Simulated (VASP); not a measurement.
A run of VASP 6.6.1 is set up as follows.

The input INCAR:

```
PREC = Accurate
ENCUT = 520
EDIFF = 1E-7
ISMEAR = 0
SIGMA = 0.15
LREAL = False
LASPH = True
NELM = 80
ALGO = Normal
ISIF = 2
LWAVE = False
LCHARG = False
GGA = PS
NBANDS = 15
```

KPOINTS

```
Automatic mesh
0
Gamma
  20 20 20
```

The input POSCAR:

```
TaN
1.0
   -0.0891808575      2.1819785019      2.1819785019
    2.1819785019     -0.0891808575      2.1819785019
    2.1819785019      2.1819785019     -0.0891808575
Ta N
1 1
Direct
    0.5000000000      0.5000000000      0.5000000000
    0.0000000000      0.0000000000      0.0000000000
```

Potentials or basis: VASP PAW PBE potentials, release 64 (Ta_pv, N).

Command:

```console
$ cat potpaw_PBE.64/Ta_pv/POTCAR potpaw_PBE.64/N/POTCAR > POTCAR
$ mpirun -np 1 vasp_std > vasp.out
```

**Question.** Predict the pressure.

**Answer.** -15.4 GPa.

**Question.** Predict the band gap on the k mesh.

**Answer.** Zero (bands 8 and 9 overlap by 4.49 eV).

Stress tensor (GPa, compression positive):
```
-15.39   2.78   2.78
  2.78 -15.39   2.78
  2.78   2.78 -15.39
```

Caveat: the cell stands under tension; the PAW data sets were made with another functional, which shifts forces and pressure a little; spin-orbit coupling is left out, which moves the levels of the heavy elements.

The PBEsol single point behind this (2 atoms in its input) took 99 s of wall time on one MPI rank of Intel Xeon Platinum 8559C (Emerald Rapids). The host was shared with other jobs, which can slow a run.
